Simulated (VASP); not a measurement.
A run of VASP 6.6.1 is set up as follows.

The input INCAR:

```
  PREC = Accurate
  ENCUT = 600
  EDIFF = 1E-6
  ISMEAR = 0
  SIGMA = 0.1
  LREAL = F
  LASPH = T
  NELM = 120
  ALGO = Normal
  ISIF = 2
  LWAVE = F
  LCHARG = T
  GGA = PE
  LELF = T
  LVHAR = T
  NBANDS = 34
  GGA_COMPAT = F
```

KPOINTS

```
regular mesh
0
Gamma
  3 3 4
```

Contents of POSCAR:

```
Si2N3
1.0
    6.4302301000      0.0000000000      0.0000000000
   -3.2151150500      5.5687426200      0.0000000000
    0.0000000000      0.0000000000      3.9843918700
Si N
4 6
Direct
    0.3333333300      0.6666666700      0.2500000000
    0.6666666700      0.3333333300      0.7500000000
    0.0000000000      0.0000000000      0.0000000000
    0.0000000000      0.0000000000      0.5000000000
    0.3863689600      0.0808029700      0.2500000000
    0.6136310400      0.9191970300      0.7500000000
    0.9191970300      0.3055659900      0.2500000000
    0.0808029700      0.6944340100      0.7500000000
    0.6944340100      0.6136310400      0.2500000000
    0.3055659900      0.3863689600      0.7500000000
```

Potentials or basis: VASP PAW PBE potentials, release 64 (Si, N).

Launch:

```bash
$ cat potpaw_PBE.64/Si/POTCAR potpaw_PBE.64/N/POTCAR > POTCAR
$ mpirun -np 1 vasp_std > vasp.out
```

(1) What does it give for the pressure?

(2) What does it give for the band gap on the k mesh?

Results:

(1) -25.4 GPa.

(2) zero (bands 23 and 24 overlap by 0.96 eV).

Caveat: the k points lie up to 0.39 Å⁻¹ apart, too coarse for converged energies and pressures of a metal; forces of over 1 eV/Å act on the atoms, so gaps and moduli don't describe the material at rest.

Time and hardware: the PBE single point behind this (10 atoms in its input) took 65 s of wall time on one MPI rank of Intel Xeon (Emerald Rapids). The host was shared, so the time is rough.
